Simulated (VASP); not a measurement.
# MgO (P6_3mc) in VASP: single point with HSE06

Aim: the single point of MgO with HSE06.

All numbers are computed with VASP 6.6.1; they aren't measurements. Logs are shortened: lines on timing, memory, paths and dates and some standing lists are left out, and cuts for length are marked.

## Step 1: The cell of the first run

It takes space group P6_3mc (No. 186, hexagonal). The conventional cell has a = 3.288 Å, b = 3.288 Å, c = 4.934 Å, α = 90.00°, β = 90.00°, γ = 120.00°. Mg (site symmetry 3m) has 4 O at 1.96 to 1.98 Å within 2.6 Å. Within 2.6 Å of O (site symmetry 3m) lie 4 Mg at 1.96 to 1.98 Å.

## Step 2: Single point, HSE06 (uniaxial z strain -2.0%)

File POSCAR:

```
MgO
1.0
    3.2882171868      0.0000000001      0.0000000000
   -1.6441085934      2.8476796169      0.0000000000
    0.0000000000      0.0000000000      4.9336790829
Mg O
2 2
Direct
    0.3333333333      0.6666666667     -0.0132221781
    0.6666666667      0.3333333333      0.4867778219
    0.3333333333      0.6666666667      0.3882221781
    0.6666666667      0.3333333333      0.8882221781
```

File INCAR.step1:

```
SYSTEM = MgO
  PREC = Accurate
  ENCUT = 520
  EDIFF = 1E-5
  ISMEAR = 0
  SIGMA = 0.01
  LREAL = .FALSE.
  LASPH = .TRUE.
  NELM = 60
  ALGO = Normal
  ISIF = 2
  LWAVE = .TRUE.
  LCHARG = .FALSE.
  NBANDS = 16
  GGA = PE
```

File INCAR.step2:

```
SYSTEM = MgO
  PREC = Accurate
  ENCUT = 520
  EDIFF = 1E-6
  ISMEAR = 0
  SIGMA = 0.01
  LREAL = .FALSE.
  LASPH = .TRUE.
  NELM = 60
  ALGO = Normal
  ISIF = 2
  LWAVE = .FALSE.
  LCHARG = .FALSE.
  GGA = PE
  LHFCALC = .TRUE.
  HFSCREEN = 0.2079
  PRECFOCK = Normal
  NBANDS = 16
  ISTART = 1
```

File KPOINTS:

```
Automatic mesh
0
G
  6 6 4
  0 0 0
```

Potentials or basis: VASP PAW PBE potentials, release 64 (Mg, O).

The run is started by

```sh
cat potpaw_PBE.64/Mg/POTCAR potpaw_PBE.64/O/POTCAR > POTCAR
cp INCAR.step1 INCAR
mpirun -np 1 vasp_std > vasp.out
cp INCAR.step2 INCAR
mpirun -np 1 vasp_std > vasp.out
```

OUTCAR:

```text
SYSTEM = MgO
   PREC = Accurate
   ENCUT = 520
   EDIFF = 1E-6
   ISMEAR = 0
   LREAL = .FALSE.
   LASPH = .TRUE.
   NELM = 60
   ISIF = 2
   GGA = PE
   LHFCALC = .TRUE.
   HFSCREEN = 0.2079
   PRECFOCK = Normal
   ISTART = 1

 ion  position               nearest neighbor table
   1  0.333  0.667  0.987-   4 1.96   4 1.96   4 1.96   3 1.98   2 3.11   2 3.11   2 3.11   2 3.11
                             2 3.11   2 3.11
   2  0.667  0.333  0.487-   3 1.96   3 1.96   3 1.96   4 1.98   1 3.11   1 3.11   1 3.11   1 3.11
                             1 3.11   1 3.11
   3  0.333  0.667  0.388-   2 1.96   2 1.96   2 1.96   1 1.98
   4  0.667  0.333  0.888-   1 1.96   1 1.96   1 1.96   2 1.98

  LATTYP: Found a hexagonal cell.
 ALAT       =     3.2882171868
 C/A-ratio  =     1.5004115612

  Lattice vectors:

 A1 = (   3.2882171868,   0.0000000001,   0.0000000000)
 A2 = (  -1.6441085934,   2.8476796169,   0.0000000000)
 A3 = (   0.0000000000,   0.0000000000,   4.9336790829)

Analysis of symmetry for initial positions (statically):
=====================================================================
 Subroutine PRICEL returns:
 Original cell was already a primitive cell.

 Routine SETGRP: Setting up the symmetry group for a
 hexagonal supercell.

 Subroutine GETGRP returns: Found 12 space group operations
 (whereof  6 operations were pure point group operations)
 out of a pool of 24 trial point group operations.

The static configuration has the point symmetry C_3v.
 The point group associated with its full space group is C_6v.

Analysis of symmetry for dynamics (positions and initial velocities):
=====================================================================
 Subroutine PRICEL returns:
 Original cell was already a primitive cell.

 Routine SETGRP: Setting up the symmetry group for a
 hexagonal supercell.

 Subroutine GETGRP returns: Found 12 space group operations
 (whereof  6 operations were pure point group operations)
 out of a pool of 24 trial point group operations.

The dynamic configuration has the point symmetry C_3v.
 The point group associated with its full space group is C_6v.

 Subroutine INISYM returns: Found 12 space group operations
 (whereof  6 operations are pure point group operations),
 and found     1 'primitive' translations

----------------------------------------------------------------------------------------

                                     Primitive cell

  volume of cell :      46.1979

  direct lattice vectors                    reciprocal lattice vectors
     3.288217187  0.000000000  0.000000000     0.304116165  0.175581550  0.000000000
    -1.644108593  2.847679617  0.000000000    -0.000000000  0.351163099  0.000000000
     0.000000000  0.000000000  4.933679083     0.000000000  0.000000000  0.202688497

  length of vectors
     3.288217187  3.288217187  4.933679083     0.351163099  0.351163099  0.202688497

  position of ions in fractional coordinates (direct lattice)
     0.333333333  0.666666667  0.986777822
     0.666666667  0.333333333  0.486777822
     0.333333333  0.666666667  0.388222178
     0.666666667  0.333333333  0.888222178

  ion indices of the primitive-cell ions
   primitive index   ion index
                 1           1
                 2           2
                 3           3
                 4           4

----------------------------------------------------------------------------------------

 KPOINTS: Automatic mesh

Automatic generation of k-mesh.
 Grid dimensions read from file:
 generate k-points for:    6    6    4

 Generating k-lattice:

  Cartesian coordinates                     Fractional coordinates (reciprocal lattice)
     0.050686027  0.029263592  0.000000000     0.166666667  0.000000000  0.000000000
    -0.000000000  0.058527183  0.000000000    -0.000000000  0.166666667  0.000000000
     0.000000000  0.000000000  0.050672124     0.000000000  0.000000000  0.250000000

  Length of vectors
     0.058527183  0.058527183  0.050672124

  Shift w.r.t. Gamma in fractional coordinates (k-lattice)
     0.000000000  0.000000000  0.000000000

 Subroutine IBZKPT returns following result:
 ===========================================

 Found     21 irreducible k-points:

 Following reciprocal coordinates:
            Coordinates               Weight
  0.000000  0.000000  0.000000      1.000000
  0.166667  0.000000  0.000000      6.000000
  0.333333  0.000000  0.000000      6.000000
  0.500000  0.000000  0.000000      3.000000
  0.166667  0.166667  0.000000      6.000000
  0.333333  0.166667  0.000000     12.000000
[... 13 lines left out ...]
  0.333333  0.166667  0.500000     12.000000
  0.333333  0.333333  0.500000      2.000000
   k-points           NKPTS =     21   k-points in BZ     NKDIM =    144   number of bands    NBANDS=     16
   number of dos      NEDOS =    301   number of ions     NIONS =      4
   total plane-waves  NPLWV =  23040
   dimension x,y,z NGX =    24 NGY =   24 NGZ =   40
   dimension x,y,z NGXF=    48 NGYF=   48 NGZF=   80
   ions per type =               2   2
   NGX,Y,Z   is equivalent  to a cutoff of  12.13, 12.13, 13.48 a.u.
   NGXF,Y,Z  is equivalent  to a cutoff of  24.27, 24.27, 26.96 a.u.
 SYSTEM =  MgO
   PREC   = accura    normal or accurate (medium, high low for compatibility)
   ISTART =      1    job   : 0-new  1-cont  2-samecut
   ICHARG =      0    charge: 1-file 2-atom 10-const
   ISPIN  =      1    spin polarized calculation?
   LNONCOLLINEAR =      F non collinear calculations
   LSORBIT =      F    spin-orbit coupling
   LASPH  =      T    aspherical Exc in radial PAW
   ENCUT  =  520.0 eV  38.22 Ry    6.18 a.u.   6.11  6.11  9.17*2*pi/ulx,y,z
   NELM   =     60;   NELMIN=  2; NELMDL=  0     # of ELM steps
   EDIFF  = 0.1E-05   stopping-criterion for ELM
   LREAL  =      F    real-space projection
   EDIFFG = 0.1E-04   stopping-criterion for IOM
   NSW    =      0    number of steps for IOM
   IBRION =     -1    ionic relax: 0-MD 1-quasi-New 2-CG
   NFREE  =      0    steps in history (QN), initial steepest desc. (CG)
   ISIF   =      2    stress and relaxation
   ISYM   =      3    0-nonsym 1-usesym 2-fastsym
   POTIM  = 0.5000    time-step for ionic-motion
   TEBEG  =    0.0;   TEEND  =   0.0 temperature during run
   PSTRESS=    0.0 pullay stress
   NELECT =      16.0000    total number of electrons
   NUPDOWN=      -1.0000    fix difference up-down
   EMIN   =  10.00;   EMAX   =-10.00  energy-range for DOS
   EFERMI =   0.00;   METHOD = LEGACY
   ISMEAR =     0;   SIGMA  =   0.01  broadening in eV -4-tet -1-fermi 0-gaus
   EFERMI_NEDOS =   21; number of points for ismear=-14 and -15
   IALGO  =     38    algorithm
   IMIX   =      1    mixing-type and parameters
     AMIX     =   0.40;   BMIX     =  1.00
     AMIX_MAG =   1.60;   BMIX_MAG =  1.00
  volume/ion in A,a.u.               =      11.55        77.94
  Fermi-wavevector in a.u.,A,eV,Ry     =   1.149672  2.172565 17.983445  1.321746
  Thomas-Fermi vector in A             =   2.286340
   LORBIT       =      0    0 simple, 1 ext, 2 COOP (PROOUT), +10 PAW based schemes
   GGA     = PE    functional components
   LHFCALC =     T    Hartree Fock is set to
   PRECFOCK=normal    Normal, Fast or Accurate (Low or Medium for compatibility)
   ENCUT4O =  -1.0   cutoff for four orbital integrals eV
   NKREDX  =     1    reduce k-point grid by
   NKREDY  =     1    reduce k-point grid by
   NKREDZ  =     1    reduce k-point grid by
   AEXX    =    0.2500 exact exchange contribution
   HFSCREEN=    0.2079 screening length (either q_TF or 0.3 A-1)
   HFSCREENC=   0.2079 screening length for correlation (either q_TF or 0.3 A-1)
   ENCUTFOCK=  -1.0 apply spherical cutoff to Coloumb kernel
   IVDW    =     0    specifies the selected vdW correction
   LEPSILON=     F    determine dielectric tensor
   LRPA    =     F    only Hartree local field effects (RPA)
 non-spin polarized calculation
 Gauss-broadening in eV      SIGMA  =   0.01
  energy-cutoff  :      520.00
  volume of cell :       46.20
 maximum number of plane-waves:      1269
  NGX = 20; NGY = 20; NGZ = 28

 number of electron      16.0000004 magnetization

 Free energy of the ion-electron system (eV)
  ---------------------------------------------------
  ext. energy  EPLUGINS =         0.00000000
  ---------------------------------------------------
  free energy    TOTEN  =       -28.02136067 eV

  energy without entropy =      -28.02136067  energy(sigma->0) =      -28.02136067

 E-fermi :   0.1159     XC(G=0):  -8.1068

 val. band max:        0.0679012579   @ k =   0.0000   0.0000   0.0000
 cond. band min:       5.2319031325   @ k =   0.0000   0.0000   0.0000
 fundamental gap:      5.1640018746
 Fermi energy:         0.1159254000

 k-point     1 :       0.0000    0.0000    0.0000
  band No.  band energies     occupation
      1     -17.7999      2.00000
      2     -16.9012      2.00000
      3      -3.5142      2.00000
      4      -0.8370      2.00000
      5      -0.8370      2.00000
      6      -0.4432      2.00000
[... 8 lines left out ...]
     15      18.7281      0.00000
     16      18.7281      0.00000

 k-point     2 :       0.1667    0.0000    0.0000
  band No.  band energies     occupation
      1     -17.6540      2.00000
      2     -16.8570      2.00000
      3      -3.2308      2.00000
      4      -1.5151      2.00000
      5      -1.1087      2.00000
      6      -1.0140      2.00000
[... 8 lines left out ...]
     15      17.8403      0.00000
     16      18.0003      0.00000

 k-point     3 :       0.3333    0.0000    0.0000
  band No.  band energies     occupation
      1     -17.3180      2.00000
      2     -16.7986      2.00000
      3      -2.7877      2.00000
      4      -2.4859      2.00000
      5      -1.9468      2.00000
      6      -1.2945      2.00000
[... 8 lines left out ...]
     15      16.7949      0.00000
     16      17.9506      0.00000
[... 305 lines left out ...]
 k-point    20 :       0.3333    0.1667    0.5000
  band No.  band energies     occupation
      1     -16.9478      2.00000
      2     -16.9478      2.00000
      3      -3.1219      2.00000
      4      -3.1219      2.00000
      5      -1.5657      2.00000
      6      -1.5657      2.00000
[... 8 lines left out ...]
     15      17.6660      0.00000
     16      17.6660      0.00000

 k-point    21 :       0.3333    0.3333    0.5000
  band No.  band energies     occupation
      1     -16.8937      2.00000
      2     -16.8937      2.00000
      3      -2.8284      2.00000
      4      -2.8284      2.00000
      5      -2.2528      2.00000
      6      -2.2528      2.00000
[... 8 lines left out ...]
     15      18.0901      0.00000
     16      18.0901      0.00000

------------------------ aborting loop because EDIFF is reached ----------------------------------------

  FORCE on cell =-STRESS in cart. coord.  units (eV):
  Direction    XX          YY          ZZ          XY          YZ          ZX
  --------------------------------------------------------------------------------------
  -------------------------------------------------------------------------------------
  Total        0.5891715      0.5891715      0.6629229      0.0000000     -0.0000000      0.0000000
  in kB       20.4328892     20.4328892     22.9906413      0.0000000     -0.0000000      0.0000000
  external PRESSURE =      21.2854732 kB  Pullay stress =       0.0000000 kB

 VOLUME and BASIS-vectors are now :
 -----------------------------------------------------------------------------
  energy-cutoff  :      520.00
  volume of cell :       46.20
      direct lattice vectors                 reciprocal lattice vectors
     3.288217187  0.000000000  0.000000000     0.304116165  0.175581550  0.000000000
    -1.644108593  2.847679617  0.000000000    -0.000000000  0.351163099  0.000000000
     0.000000000  0.000000000  4.933679083     0.000000000  0.000000000  0.202688497

 POSITION                                       TOTAL-FORCE (eV/Angst)
 -----------------------------------------------------------------------------------
     -0.00000      1.89845      4.86845         0.000000     -0.000000      0.006145
      1.64411      0.94923      2.40161        -0.000000      0.000000      0.006145
     -0.00000      1.89845      1.91536         0.000000     -0.000000     -0.006145
      1.64411      0.94923      4.38220        -0.000000      0.000000     -0.006145
 -----------------------------------------------------------------------------------
    total drift:                                0.000000      0.000000      0.000884

  FREE ENERGIE OF THE ION-ELECTRON SYSTEM (eV)
  ---------------------------------------------------
  free  energy   TOTEN  =       -28.0213606658 eV

  energy  without entropy=      -28.0213606658  energy(sigma->0) =      -28.02136067
```

Wall time 64 min (1 thread of Intel Xeon 8259CL, shared host); peak memory 0.29 GiB.

Results:

```
Free energy            : -28.0214 eV
Pressure               : 2.1 GPa
Largest force          : 0.006 eV/Å
Band gap on the k mesh : 5.16 eV
```

Forces on the atoms (eV/Å):
```
Mg   0.000  0.000  0.006
Mg   0.000  0.000  0.006
O    0.000  0.000 -0.006
O    0.000  0.000 -0.006
```

Stress tensor (GPa, compression positive):
```
2.04 0.00 0.00
0.00 2.04 0.00
0.00 0.00 2.30
```

Caveat: the cell differs from its parent crystal (uniaxial z strain -2.0%); the structure was generated, so it needn't be the stable form of MgO; the PAW data sets were made with another functional, which shifts forces and pressure a little.
